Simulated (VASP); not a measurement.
Write the native input for VASP 6.6.1 that does the following.

```
Task                   : single point
Functional             : PBE
Potentials or basis    : VASP PAW PBE potentials, release 64 (Ti_sv, Se)
Cutoff                 : 500 eV
k mesh                 : 6 × 6 × 6
Occupations            : gaussian, width 0.05 eV
Spin                   : collinear spin, ferrimagnetic start
Starting moments       : [1.92, -0.04] μB
Hubbard terms          : Ti d U = 7.0 eV
Dipole correction      : no
Further INCAR settings : ALGO = Normal; EDIFF = 1e-06; NBANDS = 20
```

The structure of TiSe lies in POSCAR:

```
TiSe
1.0
    3.4034008100      0.0000000000      0.0000000000
    0.0000000000      3.4034008100      0.0000000000
    0.0000000000      0.0000000000      3.4034008100
Ti Se
1 1
Direct
    0.0000000000      0.0000000000      0.0000000000
    0.5000000000      0.5000000000      0.5000000000
```

One way to write it, as run:

INCAR

```
  PREC = Accurate
  ENCUT = 500
  EDIFF = 1E-6
  ISMEAR = 0
  SIGMA = 0.05
  LREAL = False
  LASPH = True
  NELM = 200
  ALGO = Normal
  ISIF = 2
  LWAVE = False
  LCHARG = False
  ISPIN = 2
  MAGMOM = 1.92 -0.04
  LORBIT = 11
  LMAXMIX = 4
  LDAU = True
  LDAUTYPE = 2
  LDAUL = 2 -1
  LDAUU = 7 0
  LDAUJ = 0 0
  LDAUPRINT = 1
  GGA = PE
  NBANDS = 20
  GGA_COMPAT = False
```

KPOINTS

```
Automatic mesh
0
Gamma
  6 6 6
```

Potentials or basis: VASP PAW PBE potentials, release 64 (Ti_sv, Se).

The run is started by

```bash
$ cat potpaw_PBE.64/Ti_sv/POTCAR potpaw_PBE.64/Se/POTCAR > POTCAR
$ mpirun -np 1 vasp_std > vasp.out
```

It gave:

The pressure is 6.5 GPa. The band gap on the k mesh is 0.14 eV, direct and the net moment is 2.00 μB per cell. The site moments are Ti +1.72; Se -0.03 μB. The valence electrons inside the program's atomic spheres are Ti 10.07; Se 3.95.

Wall time 39 s on 1 thread of Intel(R) Xeon(R) Platinum 8488C (Sapphire Rapids) (shared host), peak memory 0.18 GiB.
